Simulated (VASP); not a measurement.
The system is TlB.

```
Tl B
1.0
     3.83513    0.00000    0.00000
    -1.91756    3.32132    0.00000
     0.00000    0.00000    6.14183
Tl B
2 2
Direct
  0.33333 0.66667 0.00000
  0.66667 0.33333 0.50000
  0.33333 0.66667 0.38210
  0.66667 0.33333 0.88210
```

```yaml
Program: VASP 6.6.1
Task: relaxation of cell and atoms
Functional: PBE
Potentials_or_basis: VASP PAW PBE potentials, release 64 (Tl_d, B)
Cutoff: 600 eV
k_mesh: 12 × 12 × 8
Occupations: gaussian, width 0.1 eV
Spin: no spin polarisation
```

At the start: pressure 3.8 GPa; volume 19.56 Å³/atom.

Problem. Where does the relaxation end?

Solution. Over 27 steps the energy falls by 76.3 meV/atom and the volume is 20.21 Å³/atom (+3.3 %); space group P6_3mc (No. 186, to 0.1 Å) before, P6_3/mmc (No. 194, to 0.1 Å).

The path:
```tsv
step	energy change (eV)	largest force (eV/Å)	pressure (GPa)	volume (Å³)
1	0.0000	0.1428	3.82	78.23
2	-0.0648	0.1990	-0.28	83.63
3	-0.0648	0.1992	-0.29	83.63
4	-0.0767	0.2156	-0.32	83.66
5	-0.1143	0.2445	-0.54	83.74
6	-0.1784	0.2739	-1.00	83.77
7	-0.2193	0.2307	-1.77	83.39
8	-0.2291	0.2135	-1.59	82.96
9	-0.2515	0.1600	-0.98	81.65
10	-0.2551	0.0128	0.59	79.05
11	-0.2613	0.1007	-0.21	80.30
12	-0.2615	0.0890	-0.11	80.10
13	-0.2690	0.0819	-0.10	80.13
14	-0.2855	0.0628	-0.09	80.21
15	-0.3012	0.0431	0.43	80.26
16	-0.3012	0.0437	0.40	80.26
17	-0.3024	0.0401	-0.04	80.89
18	-0.3024	0.0395	-0.12	80.99
19	-0.3028	0.0359	-0.09	80.99
20	-0.3036	0.0258	-0.02	81.01
21	-0.3037	0.0228	0.00	81.01
22	-0.3042	0.0192	-0.02	81.02
23	-0.3051	0.0083	-0.09	81.03
24	-0.3044	0.0162	-0.23	81.07
25	-0.3052	0.0017	-0.14	81.04
26	-0.3052	0.0017	0.13	80.66
27	-0.3053	0.0001	-0.02	80.85
```

Final structure:
```xyz
4
Lattice="4.0776 0.0000 0.0000 -2.0388 3.5313 0.0000 0.0000 0.0000 5.6149" Properties=species:S:1:pos:R:3 pbc="T T T"
Tl    0.0000    2.3542    5.2839
Tl    2.0388    1.1771    2.4765
B     0.0000    2.3542    2.4765
B     2.0388    1.1771    5.2839
```

Timing: the PBE cell relaxation behind this (4 atoms in its input) took 22 min of wall time on one MPI rank of Intel Xeon Platinum 8488C (Sapphire Rapids). Launch command: `mpirun -np 1 vasp_std > vasp.out`. The host was shared with other jobs, which can slow a run.
